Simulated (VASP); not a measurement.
# AlGa (F-43m) in VASP: notebook

Runs on AlGa. Level: r2SCAN. Tasks: relaxation of cell and atoms, single point.

All numbers are computed with VASP 6.6.1; they aren't measurements. Logs are shortened: lines on timing, memory, paths and dates and some standing lists are left out, and cuts for length are marked.

## (1) The cell of the first run

It takes space group F-43m (No. 216, cubic). Conventional cell: a = 5.471 Å, b = 5.471 Å, c = 5.471 Å, α = 90.00°, β = 90.00°, γ = 90.00°. Within 3.1 Å of Al (site symmetry -43m) lie 4 Ga at 2.37 Å. Ga (site symmetry -43m) has 4 Al at 2.37 Å within 3.1 Å.

## (2) Relaxation of cell and atoms, r2SCAN

Input file POSCAR:

```
AlGa
1.0
    0.0000000000      2.7352960000      2.7352960000
    2.7352960000      0.0000000000      2.7352960000
    2.7352960000      2.7352960000      0.0000000000
Al Ga
1 1
Direct
    0.0000000000      0.0000000000      0.0000000000
    0.2500000000      0.2500000000      0.2500000000
```

Input file INCAR.step1:

```
SYSTEM = AlGa
  ALGO = Normal
  EDIFF = 1E-5
  EDIFFG = -0.005
  ENCUT = 550
  GGA = PE
  GGA_COMPAT = .False.
  IBRION = 2
  ISIF = 3
  ISMEAR = 1
  LASPH = .True.
  LCHARG = .False.
  LREAL = .False.
  LWAVE = .True.
  NELM = 120
  NELMIN = 4
  NSW = 100
  PREC = Accurate
  SIGMA = 0.025
```

Input file INCAR.step2:

```
SYSTEM = AlGa
  ALGO = Normal
  EDIFF = 1E-7
  EDIFFG = -0.01
  ENCUT = 550
  GGA_COMPAT = .False.
  IBRION = 2
  ISIF = 3
  ISMEAR = 1
  ISTART = 1
  LASPH = .True.
  LCHARG = .False.
  LMIXTAU = .True.
  LREAL = .False.
  LWAVE = .False.
  METAGGA = R2SCAN
  NELM = 120
  NELMIN = 4
  NSW = 60
  PREC = Accurate
  SIGMA = 0.025
```

Input file KPOINTS:

```
k-points
0
Gamma
  6 6 6
  0 0 0
```

Potentials or basis: VASP PAW PBE potentials, release 64 (Al, Ga_d).

The run is started by

```
> cat potpaw_PBE.64/Al/POTCAR potpaw_PBE.64/Ga_d/POTCAR > POTCAR
> cp INCAR.step1 INCAR
> mpirun -np 1 vasp_std > vasp.out
> cp INCAR.step2 INCAR
> mpirun -np 1 vasp_std > vasp.out
```

OUTCAR:

```text
SYSTEM = AlGa
   EDIFF = 1E-7
   EDIFFG = -0.01
   ENCUT = 550
   IBRION = 2
   ISIF = 3
   ISMEAR = 1
   ISTART = 1
   LASPH = .True.
   LREAL = .False.
   METAGGA = R2SCAN
   NELM = 120
   NELMIN = 4
   NSW = 60
   PREC = Accurate

 ion  position               nearest neighbor table
   1  0.000  0.000  0.000-   2 2.37   2 2.37   2 2.37   2 2.37
   2  0.250  0.250  0.250-   1 2.37   1 2.37   1 2.37   1 2.37

  LATTYP: Found a face centered cubic cell.
 ALAT       =     5.4705920000

  Lattice vectors:

 A1 = (   0.0000000000,   2.7352960000,   2.7352960000)
 A2 = (   2.7352960000,   0.0000000000,   2.7352960000)
 A3 = (   2.7352960000,   2.7352960000,   0.0000000000)

Analysis of symmetry for initial positions (statically):
=====================================================================
 Subroutine PRICEL returns:
 Original cell was already a primitive cell.

 Routine SETGRP: Setting up the symmetry group for a
 face centered cubic supercell.

 Subroutine GETGRP returns: Found 24 space group operations
 (whereof 24 operations were pure point group operations)
 out of a pool of 48 trial point group operations.

The static configuration has the point symmetry T_d .

Analysis of symmetry for dynamics (positions and initial velocities):
=====================================================================
 Subroutine PRICEL returns:
 Original cell was already a primitive cell.

 Routine SETGRP: Setting up the symmetry group for a
 face centered cubic supercell.

 Subroutine GETGRP returns: Found 24 space group operations
 (whereof 24 operations were pure point group operations)
 out of a pool of 48 trial point group operations.

The dynamic configuration has the point symmetry T_d .

 Subroutine INISYM returns: Found 24 space group operations
 (whereof 24 operations are pure point group operations),
 and found     1 'primitive' translations

----------------------------------------------------------------------------------------

                                     Primitive cell

  volume of cell :      40.9301

  direct lattice vectors                    reciprocal lattice vectors
     0.000000000  2.735296000  2.735296000    -0.182795573  0.182795573  0.182795573
     2.735296000  0.000000000  2.735296000     0.182795573 -0.182795573  0.182795573
     2.735296000  2.735296000  0.000000000     0.182795573  0.182795573 -0.182795573

  length of vectors
     3.868292700  3.868292700  3.868292700     0.316611220  0.316611220  0.316611220

  position of ions in fractional coordinates (direct lattice)
     0.000000000  0.000000000  0.000000000
     0.250000000  0.250000000  0.250000000

  ion indices of the primitive-cell ions
   primitive index   ion index
                 1           1
                 2           2

----------------------------------------------------------------------------------------

 KPOINTS: k-points

Automatic generation of k-mesh.
 Grid dimensions read from file:
 generate k-points for:    6    6    6

 Generating k-lattice:

  Cartesian coordinates                     Fractional coordinates (reciprocal lattice)
    -0.030465929  0.030465929  0.030465929     0.166666667  0.000000000  0.000000000
     0.030465929 -0.030465929  0.030465929     0.000000000  0.166666667  0.000000000
     0.030465929  0.030465929 -0.030465929     0.000000000  0.000000000  0.166666667

  Length of vectors
     0.052768537  0.052768537  0.052768537

  Shift w.r.t. Gamma in fractional coordinates (k-lattice)
     0.000000000  0.000000000  0.000000000

 Subroutine IBZKPT returns following result:
 ===========================================

 Found     16 irreducible k-points:

 Following reciprocal coordinates:
            Coordinates               Weight
  0.000000  0.000000  0.000000      1.000000
  0.166667  0.000000  0.000000      8.000000
  0.333333  0.000000  0.000000      8.000000
  0.500000  0.000000  0.000000      4.000000
  0.166667  0.166667  0.000000      6.000000
  0.333333  0.166667  0.000000     24.000000
[... 8 lines left out ...]
 -0.333333  0.333333  0.166667     24.000000
 -0.333333  0.500000  0.166667     12.000000
   k-points           NKPTS =     16   k-points in BZ     NKDIM =     16   number of bands    NBANDS=     12
   number of dos      NEDOS =    301   number of ions     NIONS =      2
   total plane-waves  NPLWV =  27000
   dimension x,y,z NGX =    30 NGY =   30 NGZ =   30
   dimension x,y,z NGXF=    60 NGYF=   60 NGZF=   60
   ions per type =               1   1
   NGX,Y,Z   is equivalent  to a cutoff of  12.89, 12.89, 12.89 a.u.
   NGXF,Y,Z  is equivalent  to a cutoff of  25.79, 25.79, 25.79 a.u.
 SYSTEM =  AlGa
   PREC   = accura    normal or accurate (medium, high low for compatibility)
   ISTART =      1    job   : 0-new  1-cont  2-samecut
   ICHARG =      0    charge: 1-file 2-atom 10-const
   ISPIN  =      1    spin polarized calculation?
   LNONCOLLINEAR =      F non collinear calculations
   LSORBIT =      F    spin-orbit coupling
   LASPH  =      T    aspherical Exc in radial PAW
   ENCUT  =  550.0 eV  40.42 Ry    6.36 a.u.   7.40  7.40  7.40*2*pi/ulx,y,z
   NELM   =    120;   NELMIN=  4; NELMDL=  0     # of ELM steps
   EDIFF  = 0.1E-06   stopping-criterion for ELM
   LREAL  =      F    real-space projection
   EDIFFG = -.1E-01   stopping-criterion for IOM
   NSW    =     60    number of steps for IOM
   IBRION =      2    ionic relax: 0-MD 1-quasi-New 2-CG
   NFREE  =      1    steps in history (QN), initial steepest desc. (CG)
   ISIF   =      3    stress and relaxation
   ISYM   =      2    0-nonsym 1-usesym 2-fastsym
   POTIM  = 0.5000    time-step for ionic-motion
   TEBEG  =    0.0;   TEEND  =   0.0 temperature during run
   PSTRESS=    0.0 pullay stress
   NELECT =      16.0000    total number of electrons
   NUPDOWN=      -1.0000    fix difference up-down
   EMIN   =  10.00;   EMAX   =-10.00  energy-range for DOS
   EFERMI =   0.00;   METHOD = LEGACY
   ISMEAR =     1;   SIGMA  =   0.03  broadening in eV -4-tet -1-fermi 0-gaus
   EFERMI_NEDOS =   21; number of points for ismear=-14 and -15
   IALGO  =     38    algorithm
   IMIX   =      4    mixing-type and parameters
     AMIX     =   0.40;   BMIX     =  1.00
     AMIX_MAG =   1.60;   BMIX_MAG =  1.00
  volume/ion in A,a.u.               =      20.47       138.11
  Fermi-wavevector in a.u.,A,eV,Ry     =   1.197017  2.262035 19.495120  1.432851
  Thomas-Fermi vector in A             =   2.332943
   LORBIT       =      0    0 simple, 1 ext, 2 COOP (PROOUT), +10 PAW based schemes
   METAGGA = R2SCAN    functional components
   LHFCALC =     F    Hartree Fock is set to
   AEXX    =    0.0000 exact exchange contribution
   IVDW    =     0    specifies the selected vdW correction
   LEPSILON=     F    determine dielectric tensor
   LRPA    =     F    only Hartree local field effects (RPA)
 conjugate gradient relaxation of ions
 non-spin polarized calculation
 Methfessel and Paxton  Order N= 1 SIGMA  =   0.03
  energy-cutoff  :      550.00
  volume of cell :       40.93
 maximum number of plane-waves:      1243
 NGX is ok and might be reduce to    30

--------------------------------------- Ionic step        1  -------------------------------------------

 number of electron      15.9999993 magnetization

 Free energy of the ion-electron system (eV)
  ---------------------------------------------------
  ext. energy  EPLUGINS =         0.00000000
  ---------------------------------------------------
  free energy    TOTEN  =       -16.79196522 eV

  energy without entropy =      -16.79178004  energy(sigma->0) =      -16.79190349

 E-fermi :   4.3317     XC(G=0): -10.4311

 val. band max:        4.3244095649   @ k =  -0.1667   0.1667   0.0000
 cond. band min:       4.4321559087   @ k =   0.5000   0.3333   0.1667
 fundamental gap:      0.1077463438
 Fermi energy:         4.3317462237

 k-point     1 :       0.0000    0.0000    0.0000
  band No.  band energies     occupation
      1     -10.7252      2.00000
      2     -10.7252      2.00000
      3     -10.7252      2.00000
      4     -10.6421      2.00000
      5     -10.6421      2.00000
      6      -5.9854      2.00000
      7       7.4496      0.00000
      8       7.4496      0.00000
      9       7.4496      0.00000
     10       9.9117      0.00000
     11       9.9117      0.00000
     12       9.9117      0.00000

 k-point     2 :       0.1667    0.0000    0.0000
  band No.  band energies     occupation
      1     -10.7266      2.00000
      2     -10.7188      2.00000
      3     -10.7188      2.00000
      4     -10.6420      2.00000
      5     -10.6420      2.00000
      6      -5.5770      2.00000
      7       4.6822     -0.00000
      8       6.8634      0.00000
      9       6.8634      0.00000
     10      10.0909      0.00000
     11      10.6695      0.00000
     12      10.6695      0.00000
[... 293 lines left out ...]
 VOLUME and BASIS-vectors are now :
 -----------------------------------------------------------------------------
  energy-cutoff  :      550.00
  volume of cell :       49.87
      direct lattice vectors                 reciprocal lattice vectors
     0.000000000  2.921489147  2.921489147    -0.171145596  0.171145596  0.171145596
     2.921489147 -0.000000000  2.921489147     0.171145596 -0.171145596  0.171145596
     2.921489147  2.921489147 -0.000000000     0.171145596  0.171145596 -0.171145596

 POSITION                                       TOTAL-FORCE (eV/Angst)
 -----------------------------------------------------------------------------------
      0.00000      0.00000      0.00000        -0.000000     -0.000000     -0.000000
      1.46074      1.46074      1.46074         0.000000      0.000000      0.000000
 -----------------------------------------------------------------------------------
    total drift:                                0.000001      0.000001      0.000002

  FREE ENERGIE OF THE ION-ELECTRON SYSTEM (eV)
  ---------------------------------------------------
  free  energy   TOTEN  =       -17.1212869526 eV

  energy  without entropy=      -17.1211153032  energy(sigma->0) =      -17.12122974

--------------------------------------- Ionic step        4  -------------------------------------------

 number of electron      16.0000016 magnetization

 Free energy of the ion-electron system (eV)
  ---------------------------------------------------
  ext. energy  EPLUGINS =         0.00000000
  ---------------------------------------------------
  free energy    TOTEN  =       -17.12130201 eV

  energy without entropy =      -17.12113153  energy(sigma->0) =      -17.12124518

 E-fermi :   2.8869     XC(G=0):  -9.5388

 val. band max:        2.8798461394   @ k =  -0.1667   0.1667   0.0000
 cond. band min:       2.9881830136   @ k =   0.5000   0.3333   0.1667
 fundamental gap:      0.1083368742
 Fermi energy:         2.8869057461

 k-point     1 :       0.0000    0.0000    0.0000
  band No.  band energies     occupation
      1     -12.0459      2.00000
      2     -12.0458      2.00000
      3     -12.0458      2.00000
      4     -11.9934      2.00000
      5     -11.9934      2.00000
      6      -6.3825      2.00000
      7       5.4878      0.00000
      8       5.4878      0.00000
      9       5.4878      0.00000
     10       7.7602      0.00000
     11       7.7602      0.00000
     12       7.7602      0.00000

 k-point     2 :       0.1667    0.0000    0.0000
  band No.  band energies     occupation
      1     -12.0465      2.00000
      2     -12.0423      2.00000
      3     -12.0423      2.00000
      4     -11.9933      2.00000
      5     -11.9933      2.00000
      6      -6.0383      2.00000
      7       2.9964     -0.00000
      8       4.9867      0.00000
      9       4.9867      0.00000
     10       7.5116      0.00000
     11       8.4206      0.00000
     12       8.4206      0.00000
[... 221 lines left out ...]
 VOLUME and BASIS-vectors are now :
 -----------------------------------------------------------------------------
  energy-cutoff  :      550.00
  volume of cell :       50.06
      direct lattice vectors                 reciprocal lattice vectors
     0.000000000  2.925213011  2.925213011    -0.170927723  0.170927723  0.170927723
     2.925213011 -0.000000000  2.925213011     0.170927723 -0.170927723  0.170927723
     2.925213011  2.925213011 -0.000000000     0.170927723  0.170927723 -0.170927723

 POSITION                                       TOTAL-FORCE (eV/Angst)
 -----------------------------------------------------------------------------------
      0.00000      0.00000      0.00000        -0.000000     -0.000000     -0.000000
      1.46261      1.46261      1.46261         0.000000      0.000000      0.000000
 -----------------------------------------------------------------------------------
    total drift:                                0.000001      0.000001      0.000001

  FREE ENERGIE OF THE ION-ELECTRON SYSTEM (eV)
  ---------------------------------------------------
  free  energy   TOTEN  =       -17.1213020102 eV

  energy  without entropy=      -17.1211315271  energy(sigma->0) =      -17.12124518

 reached required accuracy - stopping structural energy minimisation
```

Wall time 4.7 min (1 thread of Intel Xeon (Emerald Rapids), shared host); peak memory 0.18 GiB.

What came out:

```
Free energy                           : -17.1213 eV
Relaxed volume                        : 25.03 Å³/atom
Relaxed cell                          : a = 4.137 Å, b = 4.137 Å, c = 4.137 Å, α = 60.00°, β = 60.00°, γ = 60.00°
Space group after relaxing (to 0.1 Å) : F-43m (No. 216)
Energy gained by relaxing             : 164.7 meV/atom
Ionic steps                           : 4
Pressure after relaxing               : -0.1 GPa
Band gap on the k mesh                : zero (bands 8 and 9 overlap by 3.88 eV)
```

Step by step:
```
step  energy change (eV)  largest force (eV/Å)  pressure (GPa)  volume (Å³)
   1              0.0000                0.0000           13.81        40.93
   2             -0.3151                0.0000           -1.89        52.29
   3             -0.3293                0.0000            0.12        49.87
   4             -0.3293                0.0000           -0.06        50.06
```

Final structure:
```
Al Ga
1.0
     0.00000    2.92521    2.92521
     2.92521    0.00000    2.92521
     2.92521    2.92521    0.00000
Al Ga
1 1
Cartesian
  0.0000 0.0000 0.0000
  1.4626 1.4626 1.4626
```

Levels at points of the mesh, in eV from the Fermi level:
```
           k point  band 5  band 6  band 7  band 8  band 9  band 10  band 11  band 12
(0.00, 0.00, 0.00)  -14.88   -9.27    2.60    2.60    2.60     4.87     4.87     4.87
(0.50, 0.00, 0.00)  -14.88   -7.04   -4.41    1.30    1.30     3.89     5.50     5.50
(0.50, 0.50, 0.00)  -14.87   -5.84   -4.55   -0.48   -0.48     2.54     3.15    12.00
```

Caveat: the volume moved by over 15 % at a fixed basis, so the end points are rough; the PAW data sets were made with another functional, which shifts forces and pressure a little.

[end of part 1 of 2]

The gap in the log of VASP goes by the Fermi energy; the results here count the filled bands.